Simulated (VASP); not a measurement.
A run of VASP 6.6.1 is set up as follows.

The input INCAR:

```
SYSTEM = LaAl3N2
PREC = Accurate
ENCUT = 600
EDIFF = 1E-6
ISMEAR = 0
SIGMA = 0.2
LREAL = .False.
LASPH = .True.
NELM = 200
ALGO = Normal
ISIF = 2
LWAVE = .False.
LCHARG = .True.
GGA = PE
LELF = .True.
LVHAR = .True.
NBANDS = 24
GGA_COMPAT = .False.
LMAXMIX = 6
```

File KPOINTS:

```
Automatic mesh
0
Gamma
  5 5 2
  0 0 0
```

File POSCAR:

```
LaAl3N2
1.0
    3.5264232148      0.0000000000      0.0000000000
    0.0000000000      3.5264232148      0.0000000000
    0.0000000000      0.0000000000      9.7917935117
La Al N
1 3 2
Direct
    0.5000000000      0.5000000000      0.0000000000
    0.5000000000      0.5000000000      0.3554246879
    0.5000000000      0.5000000000      0.6445753121
    0.0000000000      0.0000000000      0.5000000000
    0.0000000000      0.0000000000      0.9328694047
    0.0000000000      0.0000000000      0.0671305953
```

Potentials or basis: VASP PAW PBE potentials, release 64 (La, Al, N).

Run with:

```console
$ cat potpaw_PBE.64/La/POTCAR potpaw_PBE.64/Al/POTCAR potpaw_PBE.64/N/POTCAR > POTCAR
$ mpirun -np 1 vasp_std > vasp.out
```

What does it give for the band gap on the k mesh?

Zero (bands 15 and 16 overlap by 0.87 eV).

What does it give for the pressure?

-0.2 GPa.

Estimate the largest force.

0.154 eV/Å.

Stress tensor (GPa, compression positive):
```
-0.29  0.00  0.00
 0.00 -0.29  0.00
 0.00  0.00  0.12
```

Caveat: spin-orbit coupling is left out, which moves the levels of the heavy elements.

The PBE single point behind this (6 atoms in its input) took 63 s of wall time on one MPI rank of Intel Xeon 8481C. The host was shared with other jobs, which can slow a run.
